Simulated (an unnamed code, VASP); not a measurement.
# Two plane-wave programs on BaH

```
Ba H
1.0
     4.19798    0.00000    0.00000
    -2.09899    3.63556    0.00000
     0.00000    0.00000   13.21194
Ba H
4 4
Direct
  0.00000 0.00000 0.00000
  0.00000 0.00000 0.50000
  0.33333 0.66667 0.75000
  0.66667 0.33333 0.25000
  0.33333 0.66667 0.11766
  0.66667 0.33333 0.61766
  0.33333 0.66667 0.38234
  0.66667 0.33333 0.88234
```

Change from the starting cell: species swapped into the TiAs type (P6_3/mmc, No. 194).

Alike in both runs: functional PBE; k mesh 12 × 12 × 4; occupations gaussian, width 0.1 eV; no spin polarisation.

The unnamed code relaxed the structure, and its values are those at the end. VASP's run is a single point on that final structure, the one shown.

|  | VASP | unnamed code |
| --- | --- | --- |
| version | VASP 6.6.1 | unnamed code |
| potentials or method | VASP PAW PBE potentials, release 64 (Ba_sv, H) | scalar-relativistic, plane waves, PAW |
| plane-wave cutoff (eV) | 520 | 420 |
| valence electrons in the cell | 44 | 44 |

|  | VASP | unnamed code | unnamed code less VASP |
| --- | --- | --- | --- |
| gap on the k mesh at the Fermi level (eV) | none | none | - |
| pressure (GPa) | 0.3 | 0.0 | -0.33 |
| rms of the force components (eV/Å) | 0.005 | 0.001 | -0.0039 |

A gap of «none» marks a metal or a gap that the smearing closes.

Neither program's run includes spin-orbit coupling.

How long it took:

- unnamed code: 43 s of wall time on 1 thread of an AMD EPYC 7B13 (Zen 3), started by `dft run input.yaml --threads 1 --pin off --max-ram 2048MiB --backend cpu --events-out ev --progress --plain --runs-dir out`.

Each run was timed once on a host shared with other jobs, which can slow it. The unnamed code's time covers its whole relaxation, of 3 steps. The unnamed code was a development build. These times show the scale of the cost.
